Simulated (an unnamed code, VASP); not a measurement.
Two plane-wave programs on AlGaN2

```
Al Ga N
1.0
     3.26536    0.00000    0.00000
     0.00000    3.26536    0.00000
     0.00000    0.00000    3.83059
Al Ga N
1 1 2
Cartesian
  1.6327 1.6327 1.9153
  0.0000 0.0000 0.0000
  1.6327 0.0000 2.8349
  0.0000 1.6327 0.9957
```

Alike in both runs: task relaxation of the atoms; functional LDA; k mesh 8 × 8 × 6; occupations gaussian, width 0.05 eV; no spin polarisation.

|  | VASP | unnamed code |
| --- | --- | --- |
| version | VASP 6.6.1 | unnamed code |
| potentials or method | VASP PAW LDA potentials, release 64 (Al, Ga_d, N) | scalar-relativistic, plane waves, PAW |
| plane-wave cutoff (eV) | 520 | 520 |
| valence electrons in the cell | 26 | 26 |

|  | VASP | unnamed code | unnamed code less VASP |
| --- | --- | --- | --- |
| gap on the k mesh at the Fermi level, each at its own relaxed structure (eV) | 3.14 | 3.14 | +0.003 |

The unnamed code warns that its potentials were made for another functional, while VASP's fit it. LDA's correlation is that of Perdew and Zunger in VASP and of Perdew and Wang (1992) in the unnamed code. The unnamed code's warnings: stress scf threshold loose.

How long it took:

|  | VASP | unnamed code |
| --- | --- | --- |
| wall time | not given | 15 s |
| run on | 1 core | 1 thread |
| processor | Intel Xeon Platinum 8259CL (Skylake/Cascade Lake) | AMD EPYC 7R43 (Zen 3) |
| launch command | `mpirun -np 1 vasp_std > vasp.out` | `dft run input.yaml --threads 1 --pin off --max-ram 2048MiB --backend cpu --events-out ev --progress --plain --runs-dir out` |

Each time is that of a single run on a shared host, so it is rough. The unnamed code's time covers its whole relaxation, of 4 steps. The unnamed code was a development build.
